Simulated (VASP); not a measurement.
# Ca26CdO27 (a cell with a defect) in VASP: notebook, part 2 of 2

VASP 6.6.1. The steps go on from the part before.

## Step 3: Relaxation of the atoms, PBE

Contents of INCAR:

```
SYSTEM = Ca26CdO27
PREC = Accurate ; ENCUT = 520
EDIFF = 1E-6 ; ISMEAR = -1
SIGMA = 0.01 ; LREAL = Auto
LASPH = .TRUE. ; NELM = 80
ALGO = Normal ; ISIF = 2
LWAVE = .FALSE. ; LCHARG = .FALSE.
GGA = PE ; IBRION = 2
NSW = 60 ; EDIFFG = -0.03
LUSENCCL = .FALSE.
```

Contents of KPOINTS:

```
Automatic mesh
0
G
  2 2 2
  0 0 0
```

Contents of POSCAR:

```
Ca26CdO27
1.0
    0.0000000000      7.2195000000      7.2195000000
    7.2195000000      0.0000000000      7.2195000000
    7.2195000000      7.2195000000      0.0000000000
Cd Ca O
1 26 27
Direct
    0.0000000000      0.0000000000      0.0000000000
    0.0000000000      0.0000000000      0.3333333333
    0.0000000000      0.0000000000      0.6666666667
    0.0000000000      0.3333333333      0.0000000000
    0.0000000000      0.3333333333      0.3333333333
    0.0000000000      0.3333333333      0.6666666667
    0.0000000000      0.6666666667      0.0000000000
    0.0000000000      0.6666666667      0.3333333333
    0.0000000000      0.6666666667      0.6666666667
    0.3333333333      0.0000000000      0.0000000000
    0.3333333333      0.0000000000      0.3333333333
    0.3333333333      0.0000000000      0.6666666667
    0.3333333333      0.3333333333      0.0000000000
    0.3333333333      0.3333333333      0.3333333333
    0.3333333333      0.3333333333      0.6666666667
    0.3333333333      0.6666666667      0.0000000000
    0.3333333333      0.6666666667      0.3333333333
    0.3333333333      0.6666666667      0.6666666667
    0.6666666667      0.0000000000      0.0000000000
    0.6666666667      0.0000000000      0.3333333333
    0.6666666667      0.0000000000      0.6666666667
    0.6666666667      0.3333333333      0.0000000000
    0.6666666667      0.3333333333      0.3333333333
    0.6666666667      0.3333333333      0.6666666667
    0.6666666667      0.6666666667      0.0000000000
    0.6666666667      0.6666666667      0.3333333333
    0.6666666667      0.6666666667      0.6666666667
    0.1666666667      0.1666666667      0.1666666667
    0.1666666667      0.1666666667      0.5000000000
    0.1666666667      0.1666666667      0.8333333333
    0.1666666667      0.5000000000      0.1666666667
    0.1666666667      0.5000000000      0.5000000000
    0.1666666667      0.5000000000      0.8333333333
    0.1666666667      0.8333333333      0.1666666667
    0.1666666667      0.8333333333      0.5000000000
    0.1666666667      0.8333333333      0.8333333333
    0.5000000000      0.1666666667      0.1666666667
    0.5000000000      0.1666666667      0.5000000000
    0.5000000000      0.1666666667      0.8333333333
    0.5000000000      0.5000000000      0.1666666667
    0.5000000000      0.5000000000      0.5000000000
    0.5000000000      0.5000000000      0.8333333333
    0.5000000000      0.8333333333      0.1666666667
    0.5000000000      0.8333333333      0.5000000000
    0.5000000000      0.8333333333      0.8333333333
    0.8333333333      0.1666666667      0.1666666667
    0.8333333333      0.1666666667      0.5000000000
    0.8333333333      0.1666666667      0.8333333333
    0.8333333333      0.5000000000      0.1666666667
    0.8333333333      0.5000000000      0.5000000000
    0.8333333333      0.5000000000      0.8333333333
    0.8333333333      0.8333333333      0.1666666667
    0.8333333333      0.8333333333      0.5000000000
    0.8333333333      0.8333333333      0.8333333333
```

Potentials or basis: VASP PAW PBE potentials, release 64 (Cd, Ca_sv, O).

The run is started by

```
> cat potpaw_PBE.64/Cd/POTCAR potpaw_PBE.64/Ca_sv/POTCAR potpaw_PBE.64/O/POTCAR > POTCAR
> mpirun -np 1 vasp_std > vasp.out
```

OUTCAR:

```text
SYSTEM = Ca26CdO27
   PREC = Accurate
   ENCUT = 520
   EDIFF = 1E-6
   ISMEAR = -1
   LREAL = Auto
   LASPH = .TRUE.
   NELM = 80
   ISIF = 2
   GGA = PE
   IBRION = 2
   NSW = 60
   EDIFFG = -0.03

 ion  position               nearest neighbor table
   1  0.000  0.000  0.000-  30 2.41  34 2.41  36 2.41  46 2.41  48 2.41  52 2.41  10 3.40  12 3.40
                            16 3.40  19 3.40  20 3.40  22 3.40   2 3.40   3 3.40   4 3.40   6 3.40
   2  0.000  0.000  0.333-  34 2.41  46 2.41  35 2.41  28 2.41  47 2.41  53 2.41   1 3.40
   3  0.000  0.000  0.667-  36 2.41  48 2.41  29 2.41  47 2.41  35 2.41  54 2.41   1 3.40
   4  0.000  0.333  0.000-  30 2.41  46 2.41  33 2.41  28 2.41  49 2.41  51 2.41   1 3.40
   5  0.000  0.333  0.333-  28 2.41  47 2.41  49 2.41  29 2.41  31 2.41  50 2.41
   6  0.000  0.333  0.667-  29 2.41  30 2.41  48 2.41  51 2.41  50 2.41  32 2.41   1 3.40
   7  0.000  0.667  0.000-  36 2.41  52 2.41  31 2.41  49 2.41  33 2.41  54 2.41   1 3.40
   8  0.000  0.667  0.333-  31 2.41  34 2.41  52 2.41  53 2.41  32 2.41  50 2.41   1 3.40
   9  0.000  0.667  0.667-  54 2.41  35 2.41  33 2.41  51 2.41  53 2.41  32 2.41
  10  0.333  0.000  0.000-  30 2.41  34 2.41  28 2.41  39 2.41  43 2.41  45 2.41   1 3.40
  11  0.333  0.000  0.333-  28 2.41  35 2.41  43 2.41  37 2.41  29 2.41  44 2.41
  12  0.333  0.000  0.667-  29 2.41  30 2.41  36 2.41  45 2.41  44 2.41  38 2.41   1 3.40
  13  0.333  0.333  0.000-  28 2.41  33 2.41  39 2.41  37 2.41  31 2.41  42 2.41
  14  0.333  0.333  0.333-  29 2.41  31 2.41  37 2.41  32 2.41  38 2.41  40 2.41
  15  0.333  0.333  0.667-  30 2.41  32 2.41  33 2.41  38 2.41  39 2.41  41 2.41
  16  0.333  0.667  0.000-  31 2.41  34 2.41  36 2.41  45 2.41  42 2.41  40 2.41   1 3.40
  17  0.333  0.667  0.333-  34 2.41  32 2.41  35 2.41  40 2.41  43 2.41  41 2.41
  18  0.333  0.667  0.667-  36 2.41  35 2.41  33 2.41  42 2.41  44 2.41  41 2.41
[... 34 lines left out ...]
  53  0.833  0.833  0.500-  27 2.41  20 2.41   8 2.41   2 2.41  21 2.41   9 2.41
  54  0.833  0.833  0.833-   9 2.41  21 2.41  25 2.41  19 2.41   7 2.41   3 2.41

  LATTYP: Found a face centered cubic cell.
 ALAT       =    14.4390000000

  Lattice vectors:

 A1 = (   0.0000000000,   7.2195000000,   7.2195000000)
 A2 = (   7.2195000000,   0.0000000000,   7.2195000000)
 A3 = (   7.2195000000,   7.2195000000,   0.0000000000)

Analysis of symmetry for initial positions (statically):
=====================================================================
 Subroutine PRICEL returns:
 Original cell was already a primitive cell.

 Routine SETGRP: Setting up the symmetry group for a
 face centered cubic supercell.

 Subroutine GETGRP returns: Found 48 space group operations
 (whereof 48 operations were pure point group operations)
 out of a pool of 48 trial point group operations.

The static configuration has the point symmetry O_h .

Analysis of symmetry for dynamics (positions and initial velocities):
=====================================================================
 Subroutine PRICEL returns:
 Original cell was already a primitive cell.

 Routine SETGRP: Setting up the symmetry group for a
 face centered cubic supercell.

 Subroutine GETGRP returns: Found 48 space group operations
 (whereof 48 operations were pure point group operations)
 out of a pool of 48 trial point group operations.

The dynamic configuration has the point symmetry O_h .

 Subroutine INISYM returns: Found 48 space group operations
 (whereof 48 operations are pure point group operations),
 and found     1 'primitive' translations

----------------------------------------------------------------------------------------

[... 160 lines left out ...]
   dimension x,y,z NGXF=   160 NGYF=  160 NGZF=  160
   ions per type =               1  26  27
   NGX,Y,Z   is equivalent  to a cutoff of  13.03, 13.03, 13.03 a.u.
   NGXF,Y,Z  is equivalent  to a cutoff of  26.05, 26.05, 26.05 a.u.
 SYSTEM =  Ca26CdO27
   PREC   = accura    normal or accurate (medium, high low for compatibility)
   ISTART =      0    job   : 0-new  1-cont  2-samecut
   ICHARG =      2    charge: 1-file 2-atom 10-const
   ISPIN  =      1    spin polarized calculation?
   LNONCOLLINEAR =      F non collinear calculations
   LSORBIT =      F    spin-orbit coupling
   LASPH  =      T    aspherical Exc in radial PAW
   ENCUT  =  520.0 eV  38.22 Ry    6.18 a.u.  18.98 18.98 18.98*2*pi/ulx,y,z
   NELM   =     80;   NELMIN=  2; NELMDL= -5     # of ELM steps
   EDIFF  = 0.1E-05   stopping-criterion for ELM
   LREAL  =      T    real-space projection
   EDIFFG = -.3E-01   stopping-criterion for IOM
   NSW    =     60    number of steps for IOM
   IBRION =      2    ionic relax: 0-MD 1-quasi-New 2-CG
   NFREE  =      1    steps in history (QN), initial steepest desc. (CG)
   ISIF   =      2    stress and relaxation
   ISYM   =      2    0-nonsym 1-usesym 2-fastsym
   POTIM  = 0.5000    time-step for ionic-motion
   TEBEG  =    0.0;   TEEND  =   0.0 temperature during run
   PSTRESS=    0.0 pullay stress
   NELECT =     434.0000    total number of electrons
   NUPDOWN=      -1.0000    fix difference up-down
   EMIN   =  10.00;   EMAX   =-10.00  energy-range for DOS
   EFERMI =   0.00;   METHOD = LEGACY
   ISMEAR =    -1;   SIGMA  =   0.01  broadening in eV -4-tet -1-fermi 0-gaus
   EFERMI_NEDOS =   21; number of points for ismear=-14 and -15
   IALGO  =     38    algorithm
   IMIX   =      4    mixing-type and parameters
     AMIX     =   0.40;   BMIX     =  1.00
     AMIX_MAG =   1.60;   BMIX_MAG =  1.00
  volume/ion in A,a.u.               =      13.94        94.05
  Fermi-wavevector in a.u.,A,eV,Ry     =   1.362660  2.575055 25.263886  1.856843
  Thomas-Fermi vector in A             =   2.489131
   LORBIT       =      0    0 simple, 1 ext, 2 COOP (PROOUT), +10 PAW based schemes
   GGA     = PE    functional components
   LHFCALC =     F    Hartree Fock is set to
   AEXX    =    0.0000 exact exchange contribution
   IVDW    =     0    specifies the selected vdW correction
   LEPSILON=     F    determine dielectric tensor
   LRPA    =     F    only Hartree local field effects (RPA)
 conjugate gradient relaxation of ions
 non-spin polarized calculation
  energy-cutoff  :      520.00
  volume of cell :      752.58
 maximum number of plane-waves:     20276
 NGX is ok and might be reduce to    80

--------------------------------------- Ionic step        1  -------------------------------------------

 number of electron     434.0000002 magnetization

 Free energy of the ion-electron system (eV)
  ---------------------------------------------------
  ext. energy  EPLUGINS =         0.00000000
  ---------------------------------------------------
  free energy    TOTEN  =      -340.74263786 eV

  energy without entropy =     -340.74263786  energy(sigma->0) =     -340.74263786

------------------------ aborting loop because EDIFF is reached ----------------------------------------

  FORCE on cell =-STRESS in cart. coord.  units (eV):
  Direction    XX          YY          ZZ          XY          YZ          ZX
  --------------------------------------------------------------------------------------
  -------------------------------------------------------------------------------------
  Total        7.4209867      7.4209867      7.4209867     -0.0000000     -0.0000000      0.0000000
  in kB       15.7986828     15.7986828     15.7986828     -0.0000000     -0.0000000      0.0000000
  external PRESSURE =      15.7986828 kB  Pullay stress =       0.0000000 kB
[... 251 lines left out ...]
--------------------------------------- Ionic step        4  -------------------------------------------

 number of electron     433.9999971 magnetization

 Free energy of the ion-electron system (eV)
  ---------------------------------------------------
  ext. energy  EPLUGINS =         0.00000000
  ---------------------------------------------------
  free energy    TOTEN  =      -340.77991102 eV

  energy without entropy =     -340.77991102  energy(sigma->0) =     -340.77991102

 E-fermi :   2.5523     XC(G=0): -10.4869

 val. band max:        2.2671455673   @ k =   0.0000   0.0000   0.0000
 cond. band min:       6.0326698703   @ k =   0.5000   0.5000   0.0000
 fundamental gap:      3.7655243030
 Fermi energy:         2.5522733179

 k-point     1 :       0.0000    0.0000    0.0000
  band No.  band energies     occupation
      1     -35.3692      2.00000
      2     -35.3039      2.00000
      3     -35.3039      2.00000
      4     -35.3039      2.00000
      5     -35.2998      2.00000
      6     -35.2998      2.00000
[... 685 lines left out ...]
    228       7.6894      0.00000
    229       7.6919      0.00000
 [bands above 229 left out]

------------------------ aborting loop because EDIFF is reached ----------------------------------------

  FORCE on cell =-STRESS in cart. coord.  units (eV):
  Direction    XX          YY          ZZ          XY          YZ          ZX
  --------------------------------------------------------------------------------------
  -------------------------------------------------------------------------------------
  Total        7.3532321      7.3532321      7.3532321      0.0000000     -0.0000000      0.0000000
  in kB       15.6544387     15.6544387     15.6544387      0.0000000     -0.0000000      0.0000000
  external PRESSURE =      15.6544387 kB  Pullay stress =       0.0000000 kB
[... 69 lines left out ...]
  FREE ENERGIE OF THE ION-ELECTRON SYSTEM (eV)
  ---------------------------------------------------
  free  energy   TOTEN  =      -340.7799110214 eV

  energy  without entropy=     -340.7799110214  energy(sigma->0) =     -340.77991102

 reached required accuracy - stopping structural energy minimisation
```

It took 11 min on 1 × NVIDIA H100 80GB with 1 thread of AMD EPYC 7R13 (Zen 3), shared host; peak memory 2 GiB.

Results:

```
Free energy                  : -340.7799 eV
Energy gained by relaxing    : 0.7 meV/atom
Ionic steps                  : 4
Pressure after relaxing      : 1.6 GPa
Largest force after relaxing : 0.027 eV/Å
Band gap on the k mesh       : 3.77 eV
```

Forces on the atoms (eV/Å):
```
Cd   0.000  0.000  0.000
Ca   0.017  0.017  0.000
Ca  -0.017 -0.017  0.000
Ca   0.017  0.000  0.017
Ca   0.002 -0.002 -0.002
Ca   0.000 -0.017  0.017
Ca  -0.017  0.000 -0.017
Ca   0.000  0.017 -0.017
Ca  -0.002  0.002  0.002
Ca   0.000  0.017  0.017
Ca  -0.002  0.002 -0.002
Ca  -0.017  0.000  0.017
Ca  -0.002 -0.002  0.002
Ca   0.002  0.002  0.002
Ca   0.000  0.000  0.018
Ca  -0.017  0.017  0.000
Ca   0.000  0.018  0.000
Ca  -0.018  0.000  0.000
Ca   0.000 -0.017 -0.017
Ca   0.017  0.000 -0.017
Ca   0.002 -0.002  0.002
Ca   0.017 -0.017  0.000
Ca   0.018  0.000  0.000
Ca   0.000 -0.018  0.000
Ca   0.002  0.002 -0.002
Ca   0.000  0.000 -0.018
Ca  -0.002 -0.002 -0.002
O   -0.016 -0.016 -0.016
O    0.016  0.016 -0.016
O    0.000  0.000  0.023
O    0.016 -0.016  0.016
O    0.000 -0.001 -0.001
O    0.001  0.000 -0.001
O    0.000  0.023  0.000
O    0.001 -0.001  0.000
O   -0.023  0.000  0.000
O   -0.016  0.016  0.016
O   -0.001  0.000 -0.001
O    0.000  0.001 -0.001
O   -0.001 -0.001  0.000
O    0.000  0.000  0.000
O    0.001  0.001  0.000
O    0.000 -0.001  0.001
O    0.001  0.000  0.001
O    0.016 -0.016 -0.016
O    0.023  0.000  0.000
O   -0.001  0.001  0.000
O    0.000 -0.023  0.000
O   -0.001  0.000  0.001
O    0.000  0.001  0.001
O   -0.016  0.016 -0.016
O    0.000  0.000 -0.023
O   -0.016 -0.016  0.016
O    0.016  0.016  0.016
```

Step by step:
| step | energy change (eV) | largest force (eV/Å) | pressure (GPa) |
| --- | --- | --- | --- |
| 1 | 0.0000 | 0.3251 | 1.58 |
| 2 | -0.0318 | 0.1150 | 1.57 |
| 3 | -0.0333 | 0.0904 | 1.57 |
| 4 | -0.0373 | 0.0273 | 1.57 |

Final structure:
```
Cd Ca O
1.0
     0.00000    7.21950    7.21950
     7.21950    0.00000    7.21950
     7.21950    7.21950    0.00000
Cd Ca O
1 26 27
Direct
  0.00000 0.00000 0.00000
  0.00000 0.00000 0.33224
  0.00000 0.00000 0.66776
  0.00000 0.33224 0.00000
  0.00000 0.33333 0.33333
  0.00000 0.33224 0.66776
  0.00000 0.66776 0.00000
  0.00000 0.66776 0.33224
  0.00000 0.66667 0.66667
  0.33224 0.00000 0.00000
  0.33333 0.00000 0.33333
  0.33224 0.00000 0.66776
  0.33333 0.33333 0.00000
  0.33333 0.33333 0.33333
  0.33358 0.33358 0.66642
  0.33224 0.66776 0.00000
  0.33358 0.66642 0.33358
  0.33358 0.66642 0.66642
  0.66776 0.00000 0.00000
  0.66776 0.00000 0.33224
  0.66667 0.00000 0.66667
  0.66776 0.33224 0.00000
  0.66642 0.33358 0.33358
  0.66642 0.33358 0.66642
  0.66667 0.66667 0.00000
  0.66642 0.66642 0.33358
  0.66667 0.66667 0.66667
  0.16662 0.16662 0.16662
  0.16662 0.16662 0.50014
  0.16839 0.16839 0.83161
  0.16662 0.50014 0.16662
  0.16663 0.50000 0.50000
  0.16663 0.50000 0.83337
  0.16839 0.83161 0.16839
  0.16663 0.83337 0.50000
  0.16839 0.83161 0.83161
  0.50014 0.16662 0.16662
  0.50000 0.16663 0.50000
  0.50000 0.16663 0.83337
  0.50000 0.50000 0.16663
  0.50000 0.50000 0.50000
  0.50000 0.50000 0.83337
  0.50000 0.83337 0.16663
  0.50000 0.83337 0.50000
  0.49986 0.83338 0.83338
  0.83161 0.16839 0.16839
  0.83337 0.16663 0.50000
  0.83161 0.16839 0.83161
  0.83337 0.50000 0.16663
  0.83337 0.50000 0.50000
  0.83338 0.49986 0.83338
  0.83161 0.83161 0.16839
  0.83338 0.83338 0.49986
  0.83338 0.83338 0.83338
```
